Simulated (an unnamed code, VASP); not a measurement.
## TiAl in VASP and in the unnamed code

```
Al Ti
1.0
     3.03066    0.00000    0.00000
     0.00000    3.03066    0.00000
     0.00000    0.00000    3.03066
Al Ti
1 1
Direct
  0.00000 0.00000 0.00000
  0.50000 0.50000 0.50000
```

Alike in both runs: task relaxation of cell and atoms; functional PBE; k mesh 6 × 6 × 6; occupations gaussian, width 0.1 eV; no spin polarisation.

```csv
,VASP,unnamed code
version,VASP 6.6.1,unnamed code
potentials or method,"VASP PAW PBE potentials, release 64 (Al, Ti_sv)","scalar-relativistic, plane waves, PAW"
plane-wave cutoff (eV),500,420
valence electrons in the cell,15,15
```

VASP gave:

- gap on the k mesh at the Fermi level, each at its own relaxed structure (eV): none
- relaxed volume (Å³/atom): 16.15
- relaxed length of the cell vector where the two differ most in proportion (Å): 3.185

Question: Which values does the unnamed code return?

Answer: gap on the k mesh at the Fermi level, each at its own relaxed structure (eV): none; relaxed volume (Å³/atom): 16.08; relaxed length of the cell vector where the two differ most in proportion (Å): 3.180.

A gap of «none» marks a metal or a gap that the smearing closes.

Noted on VASP's run: the volume moved by over 15 %.

How long it took:

|  | VASP | unnamed code |
| --- | --- | --- |
| wall time | not given | 5.8 s |
| run on | 1 core | 2 threads |
| processor | Intel Xeon 8259CL | Intel Xeon at 2.5 GHz (Skylake/Cascade Lake) |
| launch command | `mpirun -np 1 vasp_std > vasp.out` | `dft run input.yaml --threads 2 --pin off --max-ram 5120MiB --backend cpu --events-out ev --progress --plain --runs-dir out` |

Each time is that of a single run on a shared host, so it is rough. The unnamed code's time covers its whole relaxation, of 3 steps. The unnamed code was a development build. These times show the scale of the cost.
